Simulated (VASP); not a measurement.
# Cl: single point with PBE

Crystal: Cl.

```
Cl
1.0
     0.00000    1.85121    1.85121
     1.85121    0.00000    1.85121
     1.85121    1.85121    0.00000
Cl
1
Direct
  0.00000 0.00000 0.00000
```

```yaml
Program: VASP 6.6.1
Task: single point
Functional: PBE
Potentials_or_basis: VASP PAW PBE potentials, release 64 (Cl)
Cutoff: 500 eV
k_mesh: 18 × 18 × 18
Occupations: fermi-dirac, width 0.1 eV
Spin: no spin polarisation
Dipole_correction: no
Further_INCAR_settings: ALGO = Normal; EDIFF = 1e-06; NBANDS = 10
```

```yaml
Pressure: 56.4 GPa
Band_gap_on_the_k_mesh: zero (an odd number of electrons rules out a gap without spin polarisation)
```

Levels at points of the mesh, in eV from the Fermi level:
| k point | band 1 | band 2 | band 3 | band 4 | band 5 | band 6 | band 7 | band 8 | band 9 |
| --- | --- | --- | --- | --- | --- | --- | --- | --- | --- |
| (0.00, 0.00, 0.00) | -20.32 | 2.00 | 2.00 | 2.00 | 13.59 | 13.59 | 13.59 | 15.54 | 19.68 |
| (0.50, 0.00, 0.00) | -15.86 | -9.37 | 0.63 | 0.63 | 10.27 | 12.70 | 12.70 | 19.50 | 24.61 |
| (0.50, 0.50, 0.00) | -14.11 | -8.30 | -2.24 | -2.24 | 5.78 | 6.49 | 24.77 | 26.36 | 26.36 |

Wall time 21 s on 1 thread of Intel(R) Xeon(R) Processor (Emerald Rapids) (shared host), peak memory 0.13 GiB.

Caveat: the cell stands under pressure; an odd number of electrons without spin polarisation forces a metal; a magnetic or distorted state may lie lower.
